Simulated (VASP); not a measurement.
Crystal: C.

```xyz
4
Lattice="1.2280 -2.1271 0.0000 1.2280 2.1271 0.0000 0.0000 0.0000 7.1733" Properties=species:S:1:pos:R:3 pbc="T T T"
C     1.2280    1.7724    5.4025
C     1.2280   -0.3547    1.7708
C     1.2280   -1.7724    1.7708
C     1.2280    0.3547    5.4025
```

* Program: VASP 6.6.1
* Task: relaxation of cell and atoms
* Functional: PBE
* Potentials or basis: VASP PAW PBE potentials, release 64 (C_h)
* Cutoff: 1300 eV
* k mesh: 12 × 12 × 4
* Occupations: gaussian, width 0.1 eV
* Spin: no spin polarisation

At the start: pressure 3.5 GPa; volume 9.37 Å³/atom.

Where does the relaxation end?

Over 28 steps the energy falls by 5.6 meV/atom and the volume is 10.93 Å³/atom (+16.7 %); space group Fmmm (No. 69, to 0.1 Å) before and after.

Step by step:
| step | energy change (eV) | largest force (eV/Å) | pressure (GPa) | volume (Å³) |
| --- | --- | --- | --- | --- |
| 1 | 0.0000 | 0.0254 | 3.54 | 37.48 |
| 2 | 0.0164 | 0.0873 | -6.19 | 38.61 |
| 3 | -0.0046 | 0.0157 | 0.31 | 37.83 |
| 4 | -0.0058 | 0.0440 | 0.26 | 37.98 |
| 5 | -0.0080 | 0.2169 | 0.13 | 38.40 |
| 6 | -0.0067 | 0.5755 | -0.05 | 39.26 |
| 7 | -0.0084 | 0.3408 | 0.06 | 38.70 |
| 8 | -0.0085 | 0.3377 | 0.05 | 38.72 |
| 9 | -0.0089 | 0.3285 | 0.06 | 38.77 |
| 10 | -0.0097 | 0.3100 | 0.06 | 38.86 |
| 11 | -0.0112 | 0.2734 | 0.05 | 39.05 |
| 12 | -0.0137 | 0.2005 | 0.05 | 39.43 |
| 13 | -0.0173 | 0.0574 | 0.06 | 40.18 |
| 14 | -0.0196 | 0.2198 | 0.14 | 41.68 |
| 15 | -0.0212 | 0.1140 | 0.13 | 42.25 |
| 16 | -0.0222 | 0.0681 | 0.11 | 43.25 |
| 17 | -0.0222 | 0.0578 | 0.11 | 43.19 |
| 18 | -0.0222 | 0.0469 | 0.11 | 43.13 |
| 19 | -0.0222 | 0.0522 | 0.11 | 43.16 |
| 20 | -0.0224 | 0.0149 | 0.03 | 43.34 |
| 21 | -0.0224 | 0.0032 | -0.01 | 43.43 |
| 22 | -0.0224 | 0.0069 | -0.01 | 43.48 |
| 23 | -0.0224 | 0.0180 | 0.00 | 43.62 |
| 24 | -0.0224 | 0.0401 | -0.02 | 43.90 |
| 25 | -0.0224 | 0.0287 | -0.02 | 43.76 |
| 26 | -0.0224 | 0.0258 | -0.02 | 43.72 |
| 27 | -0.0224 | 0.0219 | -0.02 | 43.67 |
| 28 | -0.0224 | 0.0013 | 0.01 | 43.73 |

Final structure:
```cif
data_structure
_symmetry_space_group_name_H-M 'P 1'
_symmetry_Int_Tables_number 1
_cell_length_a 2.4661
_cell_length_b 2.4661
_cell_length_c 8.3020
_cell_angle_alpha 90.000
_cell_angle_beta 90.000
_cell_angle_gamma 119.991
_cell_volume 43.73
loop_
_atom_site_label
_atom_site_type_symbol
_atom_site_fract_x
_atom_site_fract_y
_atom_site_fract_z
_atom_site_occupancy
C1 C 0.08333 0.91667 0.75142 1
C2 C 0.58333 0.41667 0.24858 1
C3 C 0.91667 0.08333 0.24858 1
C4 C 0.41667 0.58333 0.75142 1
```

Caveat: the volume moved by over 15 % at a fixed basis, so the end points are rough; this functional lacks dispersion, which binds layers or chains, so the pressure and a relaxed spacing across them are unreliable.

Time and hardware: the PBE cell relaxation behind this (4 atoms in its input) took 57 min of wall time on one MPI rank of Intel Xeon Platinum 8259CL (Skylake/Cascade Lake). Command: `mpirun -np 1 vasp_std > vasp.out`. The host was shared with other jobs.
